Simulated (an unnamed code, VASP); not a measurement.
# One calculation of CoIr6Pt9, two programs

```
Co Ir Pt
1.0
    -3.86618    3.85781   -3.85696
     3.86999    3.86343    3.85877
     3.87053   -3.85963   -3.86312
Co Ir Pt
1 6 9
Direct
  0.75599 0.49903 0.74802
  0.99647 0.25683 0.74916
  0.24753 0.25306 0.50208
  0.99659 0.50015 0.50600
  0.75494 0.75200 0.50341
  0.75491 0.25432 0.00101
  0.24311 0.74380 0.99293
  0.24945 0.00013 0.74971
  0.50541 0.01093 0.50628
  0.50113 0.74686 0.74740
  0.75096 0.00438 0.25347
  0.50552 0.25730 0.25997
  0.99891 0.99620 0.99599
  0.24947 0.50067 0.24928
  0.99893 0.74699 0.24522
  0.50114 0.49822 0.99596
```

Alike in both runs: functional PBEsol; k mesh 3 × 3 × 3; occupations gaussian, width 0.1 eV; collinear spin.

The unnamed code relaxed the structure, and its values are those at the end. VASP's run is a single point on that final structure, the one shown.

|  | VASP | unnamed code |
| --- | --- | --- |
| version | VASP 6.6.1 | unnamed code |
| potentials or method | VASP PAW PBE potentials, release 64 (Co, Ir, Pt) | scalar-relativistic, plane waves, PAW |
| plane-wave cutoff (eV) | 520 | 420 |
| valence electrons in the cell | 153 | 281 |

```tsv
	VASP	unnamed code	unnamed code less VASP
gap on the k mesh at the Fermi level (eV)	none	none	-
pressure (GPa)	-0.1	0.0	+0.07
rms of the force components (eV/Å)	0.013	0.007	-0.0063
net moment per atom (μB)	0.20	0.20	+0.001
size of the moment on the site where the two differ most (μB)	1.77	1.81	+0.039
```

VASP's potentials were made for PBE, not for PBEsol. Site moments also hang on the region over which each program counts them. A gap of «none» marks a metal or a gap that the smearing closes. VASP's potentials hold 153 valence electrons a cell and the unnamed code's 281, so a difference there can come from the potentials and not from the codes.

The k mesh is coarse, so the values compare programs but aren't converged. Spin-orbit coupling is off throughout.

Cost of the runs:

- unnamed code: 258 s of wall time on 4 threads of an AMD EPYC 7R43 (Zen 3), started by `dft run input.yaml --threads 4 --pin off --max-ram 9216MiB --backend cpu --events-out ev --progress --plain --runs-dir out`.

Each run was timed once on a shared host, so it is rough. The unnamed code's time covers its whole relaxation, of 5 steps. The unnamed code was a development build. These times show the scale of the cost.
